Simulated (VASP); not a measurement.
# Zr2N (P1) in VASP: single point with PBEsol

Aim: the single point of Zr2N with PBEsol.

Program: VASP 6.6.1. These are calculated values, not measurements. Logs are shortened: lines on timing, memory, paths and dates and some standing lists are left out, and cuts for length are marked.

## Step 1: The cell of the first run

The typed cell holds 6 atoms: a = 5.412 Å, b = 5.369 Å, c = 3.332 Å, α = 89.64°, β = 90.22°, γ = 88.64°.

## Step 2: Single point, PBEsol

File INCAR:

```
ALGO = Fast
EDIFF = 1E-6
ENCUT = 520
GGA = PS
ISIF = 2
ISMEAR = 0
LASPH = True
LCHARG = False
LREAL = False
LWAVE = False
NBANDS = 38
NELM = 60
PREC = Accurate
SIGMA = 0.1
```

File KPOINTS:

```
k-points
0
Gamma
  6 6 8
```

File POSCAR:

```
Zr2N
1.0
    5.4116920015      0.0641810053     -0.0105989888
    0.0641810053      5.3685145407      0.0170933839
   -0.0064768525      0.0104454613      3.3323188630
Zr N
4 2
Direct
    0.3053222183      0.2989288023      0.0078890123
    0.7103364472      0.6874281378     -0.0024307968
    0.8029136314      0.2149180654      0.5113314201
    0.2067698786      0.7950469328      0.4891571630
    0.0011679288      0.0049348488     -0.0003489199
    0.5006021249      0.5102645533      0.5057727432
```

Potentials or basis: VASP PAW PBE potentials, release 64 (Zr_sv, N).

On the command line:

```console
$ cat potpaw_PBE.64/Zr_sv/POTCAR potpaw_PBE.64/N/POTCAR > POTCAR
$ mpirun -np 1 vasp_std > vasp.out
```

OUTCAR:

```text
EDIFF = 1E-6
   ENCUT = 520
   GGA = PS
   ISIF = 2
   ISMEAR = 0
   LASPH = True
   LREAL = False
   NELM = 60
   PREC = Accurate

 ion  position               nearest neighbor table
   1  0.305  0.299  0.008-   6 2.29   6 2.29   5 2.31   2 3.06   4 3.15   3 3.19   3 3.19   4 3.19
                             4 3.20   3 3.22   3 3.24   4 3.27   2 3.79
   2  0.710  0.687  0.998-   6 2.22   6 2.26   5 2.35   3 3.05   1 3.06   3 3.08   4 3.21   4 3.23
                             4 3.24   4 3.24   3 3.30   3 3.37   1 3.79
   3  0.803  0.215  0.511-   5 2.23   6 2.25   5 2.30   2 3.05   2 3.08   4 3.10   1 3.19   1 3.19
                             1 3.22   1 3.24   2 3.30   2 3.37   4 3.85
   4  0.207  0.795  0.489-   6 2.18   5 2.25   5 2.32   3 3.10   1 3.15   1 3.19   1 3.20   2 3.21
                             2 3.23   2 3.24   2 3.24   1 3.27   3 3.85
   5  0.001  0.005  1.000-   3 2.23   4 2.25   3 2.30   1 2.31   4 2.32   2 2.35
   6  0.501  0.510  0.506-   4 2.18   2 2.22   3 2.25   2 2.26   1 2.29   1 2.29

  LATTYP: Found a triclinic cell.
 ALAT       =     5.3689253821
 B/A-ratio  =     1.4367094724
 C/A-ratio  =     0.6206719765
 COS(alpha) =     0.0016698366
 COS(beta)  =     0.0062948376
 COS(gamma) =     0.7127372417

  Lattice vectors:

 A1 = (  -0.0641810053,  -5.3685145407,  -0.0170933839)
 A2 = (  -5.4758730068,  -5.4326955460,  -0.0064943951)
 A3 = (   0.0064768525,  -0.0104454613,  -3.3323188630)

Analysis of symmetry for initial positions (statically):
=====================================================================
 Subroutine PRICEL returns:
 Original cell was already a primitive cell.

 Routine SETGRP: Setting up the symmetry group for a
 triclinic supercell.

 Subroutine GETGRP returns: Found  1 space group operations
 (whereof  1 operations were pure point group operations)
 out of a pool of  2 trial point group operations.

The static configuration has the point symmetry C_1 .

Analysis of symmetry for dynamics (positions and initial velocities):
=====================================================================
 Subroutine PRICEL returns:
 Original cell was already a primitive cell.

 Routine SETGRP: Setting up the symmetry group for a
 triclinic supercell.

 Subroutine GETGRP returns: Found  1 space group operations
 (whereof  1 operations were pure point group operations)
 out of a pool of  2 trial point group operations.

The dynamic configuration has the point symmetry C_1 .

[... 102 lines left out ...]
   LSORBIT =      F    spin-orbit coupling
   LASPH  =      T    aspherical Exc in radial PAW
   ENCUT  =  520.0 eV  38.22 Ry    6.18 a.u.  10.06  9.98  6.20*2*pi/ulx,y,z
   NELM   =     60;   NELMIN=  2; NELMDL= -5     # of ELM steps
   EDIFF  = 0.1E-05   stopping-criterion for ELM
   LREAL  =      F    real-space projection
   EDIFFG = 0.1E-04   stopping-criterion for IOM
   NSW    =      0    number of steps for IOM
   IBRION =     -1    ionic relax: 0-MD 1-quasi-New 2-CG
   NFREE  =      0    steps in history (QN), initial steepest desc. (CG)
   ISIF   =      2    stress and relaxation
   ISYM   =      2    0-nonsym 1-usesym 2-fastsym
   POTIM  = 0.5000    time-step for ionic-motion
   TEBEG  =    0.0;   TEEND  =   0.0 temperature during run
   PSTRESS=    0.0 pullay stress
   NELECT =      58.0000    total number of electrons
   NUPDOWN=      -1.0000    fix difference up-down
   EMIN   =  10.00;   EMAX   =-10.00  energy-range for DOS
   EFERMI =   0.00;   METHOD = LEGACY
   ISMEAR =     0;   SIGMA  =   0.10  broadening in eV -4-tet -1-fermi 0-gaus
   EFERMI_NEDOS =   21; number of points for ismear=-14 and -15
   IALGO  =     68    algorithm
   IMIX   =      4    mixing-type and parameters
     AMIX     =   0.40;   BMIX     =  1.00
     AMIX_MAG =   1.60;   BMIX_MAG =  1.00
  volume/ion in A,a.u.               =      16.13       108.87
  Fermi-wavevector in a.u.,A,eV,Ry     =   1.380158  2.608120 25.916866  1.904836
  Thomas-Fermi vector in A             =   2.505061
   LORBIT       =      0    0 simple, 1 ext, 2 COOP (PROOUT), +10 PAW based schemes
   GGA     = PS    functional components
   LHFCALC =     F    Hartree Fock is set to
   AEXX    =    0.0000 exact exchange contribution
   IVDW    =     0    specifies the selected vdW correction
   LEPSILON=     F    determine dielectric tensor
   LRPA    =     F    only Hartree local field effects (RPA)
 non-spin polarized calculation
 RMM-DIIS sequential band-by-band and
 Gauss-broadening in eV      SIGMA  =   0.10
  energy-cutoff  :      520.00
  volume of cell :       96.80
 maximum number of plane-waves:      2628
   NGX = 21   NGY = 19   NGZ = 13

 number of electron      58.0000000 magnetization

 Free energy of the ion-electron system (eV)
  ---------------------------------------------------
  ext. energy  EPLUGINS =         0.00000000
  ---------------------------------------------------
  free energy    TOTEN  =       -61.53824076 eV

  energy without entropy =      -61.52333437  energy(sigma->0) =      -61.53078757

 E-fermi :   9.5761     XC(G=0): -11.8325

 val. band max:        9.5739366179   @ k =  -0.0000   0.3333   0.2500
 cond. band min:       9.5855948595   @ k =  -0.3333   0.3333   0.5000
 fundamental gap:      0.0116582416
 Fermi energy:         9.5761107546

 k-point     1 :       0.0000    0.0000    0.0000
  band No.  band energies     occupation
      1     -39.0336      2.00000
      2     -38.9043      2.00000
      3     -38.8606      2.00000
      4     -38.8152      2.00000
      5     -17.9880      2.00000
      6     -17.3709      2.00000
[... 973 lines left out ...]
     37      13.3392      0.00000
     38      13.7255      0.00000

 [... further k-points ...]
[... 5 lines left out ...]
  --------------------------------------------------------------------------------------
  -------------------------------------------------------------------------------------
  Total       -1.8089527     -0.7611707     -3.7743514     -2.0309733     -0.4238458      0.4362494
  in kB      -29.9413697    -12.5987227    -62.4721984    -33.6162034     -7.0153992      7.2206993
  external PRESSURE =     -35.0040969 kB  Pullay stress =       0.0000000 kB

 VOLUME and BASIS-vectors are now :
 -----------------------------------------------------------------------------
  energy-cutoff  :      520.00
  volume of cell :       96.80
      direct lattice vectors                 reciprocal lattice vectors
     5.411692001  0.064181005 -0.010598989     0.184812025 -0.002210608  0.000366139
     0.064181005  5.368514541  0.017093384    -0.002210608  0.186299567 -0.000588270
    -0.006476852  0.010445461  3.332318863     0.000599165 -0.000962669  0.300095512

 POSITION                                       TOTAL-FORCE (eV/Angst)
 -----------------------------------------------------------------------------------
      1.67144      1.62448      0.02816        -0.482716     -0.284950     -0.153348
      3.88178      3.74648      3.32844         0.154061      1.527931      0.171587
      4.35560      1.21066      1.69908         0.163601     -0.804995     -0.301843
      1.16683      4.28660      1.64143        -0.316432      0.479999      0.423698
      0.00016      0.03701      3.33123         0.175171     -0.300390      0.047567
      2.73858      2.77677      1.68881         0.306314     -0.617596     -0.187661
 -----------------------------------------------------------------------------------
    total drift:                               -0.000065     -0.000812      0.000006

  FREE ENERGIE OF THE ION-ELECTRON SYSTEM (eV)
  ---------------------------------------------------
  free  energy   TOTEN  =       -61.5382407584 eV

  energy  without entropy=      -61.5233343724  energy(sigma->0) =      -61.53078757
```

Run time: 17 min. Hardware: 1 thread of Oxide Virtual Turin-like, shared host; peak memory 0.47 GiB.

Results:

* Free energy: -61.5382 eV
* Pressure: -3.5 GPa
* Largest force: 1.545 eV/Å
* Band gap on the k mesh: zero (bands 29 and 30 overlap by 2.24 eV)

Forces in eV/Å, atoms in the order of the input:
```
Zr  -0.483 -0.285 -0.153
Zr   0.154  1.528  0.172
Zr   0.164 -0.805 -0.302
Zr  -0.316  0.480  0.424
N    0.175 -0.300  0.048
N    0.306 -0.618 -0.188
```

Stress tensor (GPa, compression positive):
```
-2.99 -3.36  0.72
-3.36 -1.26 -0.70
 0.72 -0.70 -6.25
```

Caveat: the cell stands under tension; the PAW data sets were made with another functional, which shifts forces and pressure a little.
